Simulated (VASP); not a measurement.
# Ba2AgSbO5 (P4/mmm) in VASP: a series of runs

Runs on Ba2AgSbO5. Level: PBE. Tasks: single point.

All numbers are computed with VASP 6.6.1; they aren't measurements. Logs are shortened: lines on timing, memory, paths and dates and some standing lists are left out, and cuts for length are marked.

### 1 The cell of the first run

Symmetry: P4/mmm, No. 123, tetragonal system. The conventional cell has a = 3.860 Å, b = 3.860 Å, c = 9.566 Å, α = 90.00°, β = 90.00°, γ = 90.00°. Within 3.6 Å of O (site symmetry 4/mmm) lie 4 Sb at 2.73 Å and 2 Ba at 2.95 Å. O (site symmetry mmm) has 2 Ag at 1.93 Å and 4 Ba at 2.66 Å and 8 O at 2.72 to 2.73 Å within 2.8 Å. Within 2.5 Å of O (site symmetry 4mm) lie 1 Ag at 1.91 Å. Within 2.5 Å of Ag (site symmetry 4/mmm) lie 6 O at 1.91 to 1.93 Å. Within 3.6 Å of Sb (site symmetry 4/mmm) lie 6 O at 2.73 to 2.87 Å. Within 3.5 Å of Ba (site symmetry 4mm) lie 9 O at 2.66 to 2.95 Å and 4 Ag at 3.29 Å.

### 2 Single point, PBE

File INCAR:

```
ALGO     = Normal         # electronic algorithm
EDIFF    = 1E-6           # SCF threshold, eV
ENCUT    = 600            # plane-wave cutoff, eV
GGA      = PE             # functional
GGA_COMPAT= F            
ISIF     = 2              # what is computed and relaxed
ISMEAR   = -1             # smearing method
LASPH    = T              # aspherical terms in the spheres
LCHARG   = T              # write CHGCAR
LELF     = T              # ELF
LREAL    = F              # projectors in reciprocal space
LVHAR    = T            
LWAVE    = F              # write WAVECAR
NBANDS   = 43             # bands
NELM     = 120            # most SCF steps
PREC     = Accurate       # precision mode
SIGMA    = 0.091          # smearing width, eV
```

File KPOINTS:

```
k-points
0
Gamma
  5 5 2
```

File POSCAR:

```
Ba2AgSbO5
1.0
    3.8603540000      0.0000000000      0.0000000000
    0.0000000000      3.8603540000      0.0000000000
    0.0000000000      0.0000000000      9.5656570000
O Ag Sb Ba
5 1 1 2
Direct
    0.5000000000      0.5000000000      0.0000000000
    0.5000000000      0.0000000000      0.5000000000
    0.0000000000      0.5000000000      0.5000000000
    0.0000000000      0.0000000000      0.3000000000
    0.0000000000      0.0000000000      0.7000000000
    0.0000000000      0.0000000000      0.5000000000
    0.0000000000      0.0000000000      0.0000000000
    0.5000000000      0.5000000000      0.3080000000
    0.5000000000      0.5000000000      0.6920000000
```

Potentials or basis: VASP PAW PBE potentials, release 64 (O, Ag, Sb, Ba_sv).

Started as:

```
$ cat potpaw_PBE.64/O/POTCAR potpaw_PBE.64/Ag/POTCAR potpaw_PBE.64/Sb/POTCAR potpaw_PBE.64/Ba_sv/POTCAR > POTCAR
$ mpirun -np 1 vasp_std > vasp.out
```

OUTCAR:

```text
EDIFF = 1E-6
   ENCUT = 600
   GGA = PE
   ISIF = 2
   ISMEAR = -1
   LASPH = T
   LREAL = F
   NELM = 120
   PREC = Accurate

 ion  position               nearest neighbor table
   1  0.500  0.500  0.000-   7 2.73   7 2.73   7 2.73   7 2.73   9 2.95   8 2.95
   2  0.500  0.000  0.500-   6 1.93   6 1.93   9 2.66   8 2.66   9 2.66   8 2.66
   3  0.000  0.500  0.500-   6 1.93   6 1.93   9 2.66   8 2.66   8 2.66   9 2.66
   4  0.000  0.000  0.300-   6 1.91   8 2.73   8 2.73   8 2.73   8 2.73   7 2.87
   5  0.000  0.000  0.700-   6 1.91   9 2.73   9 2.73   9 2.73   9 2.73   7 2.87
   6  0.000  0.000  0.500-   4 1.91   5 1.91   2 1.93   3 1.93   3 1.93   2 1.93   8 3.29   8 3.29
                             9 3.29   9 3.29   8 3.29   9 3.29   8 3.29   9 3.29
   7  0.000  0.000  0.000-   1 2.73   1 2.73   1 2.73   1 2.73   5 2.87   4 2.87   8 4.02   9 4.02
                             9 4.02   8 4.02   9 4.02   8 4.02   8 4.02   9 4.02
   8  0.500  0.500  0.308-   2 2.66   3 2.66   2 2.66   3 2.66   4 2.73   4 2.73   4 2.73   4 2.73
                             1 2.95   6 3.29   6 3.29   6 3.29   6 3.29   9 3.67   7 4.02   7 4.02
   9  0.500  0.500  0.692-   2 2.66   3 2.66   2 2.66   3 2.66   5 2.73   5 2.73   5 2.73   5 2.73
                             1 2.95   6 3.29   6 3.29   6 3.29   6 3.29   8 3.67   7 4.02   7 4.02

  LATTYP: Found a simple tetragonal cell.
 ALAT       =     3.8603540000
 C/A-ratio  =     2.4779222320

  Lattice vectors:

 A1 = (   3.8603540000,   0.0000000000,   0.0000000000)
 A2 = (   0.0000000000,   3.8603540000,   0.0000000000)
 A3 = (   0.0000000000,   0.0000000000,   9.5656570000)

Analysis of symmetry for initial positions (statically):
=====================================================================
 Subroutine PRICEL returns:
 Original cell was already a primitive cell.

 Routine SETGRP: Setting up the symmetry group for a
 simple tetragonal supercell.

 Subroutine GETGRP returns: Found 16 space group operations
 (whereof 16 operations were pure point group operations)
 out of a pool of 16 trial point group operations.

The static configuration has the point symmetry D_4h.

Analysis of symmetry for dynamics (positions and initial velocities):
=====================================================================
 Subroutine PRICEL returns:
 Original cell was already a primitive cell.

 Routine SETGRP: Setting up the symmetry group for a
 simple tetragonal supercell.

 Subroutine GETGRP returns: Found 16 space group operations
 (whereof 16 operations were pure point group operations)
 out of a pool of 16 trial point group operations.

The dynamic configuration has the point symmetry D_4h.

 Subroutine INISYM returns: Found 16 space group operations
 (whereof 16 operations are pure point group operations),
 and found     1 'primitive' translations

----------------------------------------------------------------------------------------

                                     Primitive cell

  volume of cell :     142.5506

  direct lattice vectors                    reciprocal lattice vectors
     3.860354000  0.000000000  0.000000000     0.259043601  0.000000000  0.000000000
     0.000000000  3.860354000  0.000000000     0.000000000  0.259043601  0.000000000
     0.000000000  0.000000000  9.565657000     0.000000000  0.000000000  0.104540650

  length of vectors
     3.860354000  3.860354000  9.565657000     0.259043601  0.259043601  0.104540650

  position of ions in fractional coordinates (direct lattice)
     0.500000000  0.500000000  0.000000000
     0.500000000  0.000000000  0.500000000
     0.000000000  0.500000000  0.500000000
     0.000000000  0.000000000  0.300000000
     0.000000000  0.000000000  0.700000000
     0.000000000  0.000000000  0.500000000
     0.000000000  0.000000000  0.000000000
     0.500000000  0.500000000  0.308000000
     0.500000000  0.500000000  0.692000000

  ion indices of the primitive-cell ions
   primitive index   ion index
                 1           1
                 2           2
                 3           3
                 4           4
                 5           5
                 6           6
                 7           7
                 8           8
                 9           9

----------------------------------------------------------------------------------------

 KPOINTS: k-points

Automatic generation of k-mesh.
 Grid dimensions read from file:
 generate k-points for:    5    5    2

 Generating k-lattice:

  Cartesian coordinates                     Fractional coordinates (reciprocal lattice)
     0.051808720  0.000000000  0.000000000     0.200000000  0.000000000  0.000000000
     0.000000000  0.051808720  0.000000000     0.000000000  0.200000000  0.000000000
     0.000000000  0.000000000  0.052270325     0.000000000  0.000000000  0.500000000

  Length of vectors
     0.051808720  0.051808720  0.052270325

  Shift w.r.t. Gamma in fractional coordinates (k-lattice)
     0.000000000  0.000000000  0.000000000

 Subroutine IBZKPT returns following result:
 ===========================================

 Found     12 irreducible k-points:

 Following reciprocal coordinates:
            Coordinates               Weight
  0.000000  0.000000  0.000000      1.000000
  0.200000  0.000000  0.000000      4.000000
  0.400000  0.000000  0.000000      4.000000
  0.200000  0.200000  0.000000      4.000000
  0.400000  0.200000  0.000000      8.000000
  0.400000  0.400000  0.000000      4.000000
  0.000000  0.000000  0.500000      1.000000
  0.200000  0.000000  0.500000      4.000000
  0.400000  0.000000  0.500000      4.000000
  0.200000  0.200000  0.500000      4.000000
  0.400000  0.200000  0.500000      8.000000
  0.400000  0.400000  0.500000      4.000000
   k-points           NKPTS =     12   k-points in BZ     NKDIM =     12   number of bands    NBANDS=     43
   number of dos      NEDOS =    301   number of ions     NIONS =      9
   total plane-waves  NPLWV =  81920
   dimension x,y,z NGX =    32 NGY =   32 NGZ =   80
   dimension x,y,z NGXF=    64 NGYF=   64 NGZF=  160
   ions per type =               5   1   1   2
   NGX,Y,Z   is equivalent  to a cutoff of  13.78, 13.78, 13.90 a.u.
   NGXF,Y,Z  is equivalent  to a cutoff of  27.56, 27.56, 27.81 a.u.
 SYSTEM =  unknown system
   PREC   = accura    normal or accurate (medium, high low for compatibility)
   ISTART =      0    job   : 0-new  1-cont  2-samecut
   ICHARG =      2    charge: 1-file 2-atom 10-const
   ISPIN  =      1    spin polarized calculation?
   LNONCOLLINEAR =      F non collinear calculations
   LSORBIT =      F    spin-orbit coupling
   LASPH  =      T    aspherical Exc in radial PAW
   ENCUT  =  600.0 eV  44.10 Ry    6.64 a.u.   7.71  7.71 19.10*2*pi/ulx,y,z
   NELM   =    120;   NELMIN=  2; NELMDL= -5     # of ELM steps
   EDIFF  = 0.1E-05   stopping-criterion for ELM
   LREAL  =      F    real-space projection
   EDIFFG = 0.1E-04   stopping-criterion for IOM
   NSW    =      0    number of steps for IOM
   IBRION =     -1    ionic relax: 0-MD 1-quasi-New 2-CG
   NFREE  =      0    steps in history (QN), initial steepest desc. (CG)
   ISIF   =      2    stress and relaxation
   ISYM   =      2    0-nonsym 1-usesym 2-fastsym
   POTIM  = 0.5000    time-step for ionic-motion
   TEBEG  =    0.0;   TEEND  =   0.0 temperature during run
   PSTRESS=    0.0 pullay stress
   NELECT =      66.0000    total number of electrons
   NUPDOWN=      -1.0000    fix difference up-down
   EMIN   =  10.00;   EMAX   =-10.00  energy-range for DOS
   EFERMI =   0.00;   METHOD = LEGACY
   ISMEAR =    -1;   SIGMA  =   0.09  broadening in eV -4-tet -1-fermi 0-gaus
   EFERMI_NEDOS =   21; number of points for ismear=-14 and -15
   IALGO  =     38    algorithm
   IMIX   =      4    mixing-type and parameters
     AMIX     =   0.40;   BMIX     =  1.00
     AMIX_MAG =   1.60;   BMIX_MAG =  1.00
  volume/ion in A,a.u.               =      15.84       106.89
  Fermi-wavevector in a.u.,A,eV,Ry     =   1.266484  2.393308 21.823504  1.603982
  Thomas-Fermi vector in A             =   2.399683
   LORBIT       =      0    0 simple, 1 ext, 2 COOP (PROOUT), +10 PAW based schemes
   GGA     = PE    functional components
   LHFCALC =     F    Hartree Fock is set to
   AEXX    =    0.0000 exact exchange contribution
   IVDW    =     0    specifies the selected vdW correction
   LEPSILON=     F    determine dielectric tensor
   LRPA    =     F    only Hartree local field effects (RPA)
 non-spin polarized calculation
  energy-cutoff  :      600.00
  volume of cell :      142.55
 maximum number of plane-waves:      4774
 NGX is ok and might be reduce to    32

 number of electron      65.9999990 magnetization

 Free energy of the ion-electron system (eV)
  ---------------------------------------------------
  ext. energy  EPLUGINS =         0.00000000
  ---------------------------------------------------
  free energy    TOTEN  =       -44.43508820 eV

  energy without entropy =      -44.38857193  energy(sigma->0) =      -44.41183007

 E-fermi :   4.5724     XC(G=0): -10.5632

 val. band max:        4.5553840878   @ k =   0.4000   0.0000   0.5000
 cond. band min:       4.6407545173   @ k =   0.0000   0.0000   0.0000
 fundamental gap:      0.0853704295
 Fermi energy:         4.5724032201

 k-point     1 :       0.0000    0.0000    0.0000
  band No.  band energies     occupation
      1     -21.1378      2.00000
      2     -20.9692      2.00000
      3     -14.4226      2.00000
      4     -13.5919      2.00000
      5     -12.7287      2.00000
      6     -12.6157      2.00000
[... 35 lines left out ...]
     42      10.7586      0.00000
     43      11.3351      0.00000

 k-point     2 :       0.2000    0.0000    0.0000
  band No.  band energies     occupation
      1     -21.0775      2.00000
      2     -20.9253      2.00000
      3     -14.3252      2.00000
      4     -13.5644      2.00000
      5     -12.7777      2.00000
      6     -12.5978      2.00000
[... 35 lines left out ...]
     42      11.4974      0.00000
     43      11.7604      0.00000

 k-point     3 :       0.4000    0.0000    0.0000
  band No.  band energies     occupation
      1     -20.9755      2.00000
      2     -20.8521      2.00000
      3     -14.2872      2.00000
      4     -13.4134      2.00000
      5     -12.8471      2.00000
      6     -12.5787      2.00000
[... 35 lines left out ...]
     42      11.8254      0.00000
     43      12.0240      0.00000

 k-point     4 :       0.2000    0.2000    0.0000
  band No.  band energies     occupation
      1     -21.0228      2.00000
      2     -20.8847      2.00000
      3     -14.1824      2.00000
      4     -13.5600      2.00000
      5     -12.8093      2.00000
      6     -12.5555      2.00000
[... 311 lines left out ...]
     42      11.1346      0.00000
     43      12.2624      0.00000

 k-point    11 :       0.4000    0.2000    0.5000
  band No.  band energies     occupation
      1     -20.9294      2.00000
      2     -20.8188      2.00000
      3     -14.0620      2.00000
      4     -13.4419      2.00000
      5     -12.8196      2.00000
      6     -12.5191      2.00000
[... 35 lines left out ...]
     42      11.4932      0.00000
     43      11.9932      0.00000

 k-point    12 :       0.4000    0.4000    0.5000
  band No.  band energies     occupation
      1     -20.8550      2.00000
      2     -20.7613      2.00000
      3     -13.6410      2.00000
      4     -13.4949      2.00000
      5     -12.8150      2.00000
      6     -12.4209      2.00000
[... 35 lines left out ...]
     42      11.7885      0.00000
     43      11.9885      0.00000

------------------------ aborting loop because EDIFF is reached ----------------------------------------

  FORCE on cell =-STRESS in cart. coord.  units (eV):
  Direction    XX          YY          ZZ          XY          YZ          ZX
  --------------------------------------------------------------------------------------
  -------------------------------------------------------------------------------------
  Total       15.0769758     15.0769758     15.0640448      0.0000000     -0.0000000      0.0000000
  in kB      169.4555319    169.4555319    169.3101961      0.0000000     -0.0000000      0.0000000
  external PRESSURE =     169.4070867 kB  Pullay stress =       0.0000000 kB

 VOLUME and BASIS-vectors are now :
 -----------------------------------------------------------------------------
  energy-cutoff  :      600.00
  volume of cell :      142.55
      direct lattice vectors                 reciprocal lattice vectors
     3.860354000  0.000000000  0.000000000     0.259043601  0.000000000  0.000000000
     0.000000000  3.860354000  0.000000000     0.000000000  0.259043601  0.000000000
     0.000000000  0.000000000  9.565657000     0.000000000  0.000000000  0.104540650

 POSITION                                       TOTAL-FORCE (eV/Angst)
 -----------------------------------------------------------------------------------
      1.93018      1.93018      0.00000        -0.000000      0.000000      0.000000
      1.93018      0.00000      4.78283        -0.000000      0.000000      0.000000
      0.00000      1.93018      4.78283        -0.000000      0.000000      0.000000
      0.00000      0.00000      2.86970        -0.000000      0.000000     -3.942549
      0.00000      0.00000      6.69596         0.000000     -0.000000      3.942549
      0.00000      0.00000      4.78283        -0.000000      0.000000      0.000000
      0.00000      0.00000      0.00000        -0.000000      0.000000      0.000000
      1.93018      1.93018      2.94622         0.000000      0.000000     -1.741075
      1.93018      1.93018      6.61943        -0.000000     -0.000000      1.741075
 -----------------------------------------------------------------------------------
    total drift:                                0.000000     -0.000000     -0.000000

  FREE ENERGIE OF THE ION-ELECTRON SYSTEM (eV)
  ---------------------------------------------------
  free  energy   TOTEN  =       -44.4350882024 eV

  energy  without entropy=      -44.3885719281  energy(sigma->0) =      -44.41183007
```

Run time: 2.2 min. Hardware: 1 thread of Intel Xeon (Emerald Rapids), shared host; peak memory 0.33 GiB.

What came out:

- Free energy: -44.4351 eV
- Pressure: 16.9 GPa
- Largest force: 3.943 eV/Å
- Band gap on the k mesh: zero (bands 33 and 34 overlap by 1.94 eV)

Forces in eV/Å, atoms in the order of the input:
```
O    0.000  0.000  0.000
O    0.000  0.000  0.000
O    0.000  0.000  0.000
O    0.000  0.000 -3.943
O    0.000  0.000  3.943
Ag   0.000  0.000  0.000
Sb   0.000  0.000  0.000
Ba   0.000  0.000 -1.741
Ba   0.000  0.000  1.741
```

Caveat: the cell stands under pressure; spin-orbit coupling is left out, which moves the levels of the heavy elements; forces of over 1 eV/Å act on the atoms, so gaps and moduli don't describe the material at rest.

[end of part 1 of 2]

The gap in the log of VASP goes by the Fermi energy; the results here count the filled bands.